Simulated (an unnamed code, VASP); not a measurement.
Two plane-wave programs on SiB2

INCAR

```
PREC = Accurate
ENCUT = 600
EDIFF = 1E-6
ISMEAR = 0
SIGMA = 0.1
LREAL = F
LASPH = T
NELM = 80
ALGO = Fast
ISIF = 3
LWAVE = F
LCHARG = F
GGA = PE
IBRION = 2
NSW = 100
EDIFFG = -0.01
```

File KPOINTS:

```
Automatic mesh
0
Gamma
  12 12 10
```

POSCAR

```
SiB2
1.0
    2.9054920379      0.0000000000      0.0000000000
   -1.4527460189      2.5162299153      0.0000000000
    0.0000000000      0.0000000000      3.5045033605
Si B
1 2
Direct
    0.0000000000      0.0000000000      0.0000000000
    0.3333333333      0.6666666667      0.5767854560
    0.6666666667      0.3333333333      0.4232145440
```

Input for the unnamed code:

```yaml
crystal:
  lattice:
    - [2.9054920379, 0.0, 0.0]
    - [-1.4527460189, 2.5162299153, 0.0]
    - [0.0, 0.0, 3.5045033605]
  atoms:
    - { symbol: Si, position: [0.0, 0.0, 0.0] }
    - { symbol: B, position: [0.3333333333, 0.6666666667, 0.576785456] }
    - { symbol: B, position: [0.6666666667, 0.3333333333, 0.423214544] }
basis:
  ecutwfc: 420
kpoints:
  mp_grid: { grid: [12, 12, 10] }
hamiltonian:
  xc: pbe
scf:
  occupations: { method: gaussian, width: 0.1 }
output:
  forces: true
  stress: true
  eigenvalues: true
relax:
  adjacent_minimum: "off"
  f_tol: 0.01
  max_steps: 80
  cell: { stress_tol: 0.05 }
```

Change from the starting cell: species swapped into the MgAl2 type (P-3m1, No. 164).

Alike in both runs: task relaxation of cell and atoms; functional PBE; k mesh 12 × 12 × 10; occupations gaussian, width 0.1 eV; no spin polarisation.

```csv
,VASP,unnamed code
version,VASP 6.6.1,unnamed code
potentials or method,"VASP PAW PBE potentials, release 64 (Si, B)","scalar-relativistic, plane waves, PAW"
plane-wave cutoff (eV),600,420
valence electrons in the cell,10,10
```

```tsv
	VASP	unnamed code	unnamed code less VASP
gap on the k mesh at the Fermi level, each at its own relaxed structure (eV)	none	none	-
relaxed volume (Å³/atom)	8.54	8.54	+0.003
relaxed length of the cell vector where the two differ most in proportion (Å)	2.909	2.910	+0.0006
```

A gap of «none» marks a metal or a gap that the smearing closes.

How long it took:

- unnamed code: 21 s of wall time on 1 thread of an Intel Xeon at 2.5 GHz (Skylake/Cascade Lake), started by `dft run input.yaml --threads 1 --pin off --max-ram 2560MiB --backend cpu --events-out ev --progress --plain --runs-dir out`.

Each run was timed once on a shared host, so it is rough. The unnamed code's time covers its whole relaxation, of 4 steps. The unnamed code was a development build. These times show the scale of the cost.
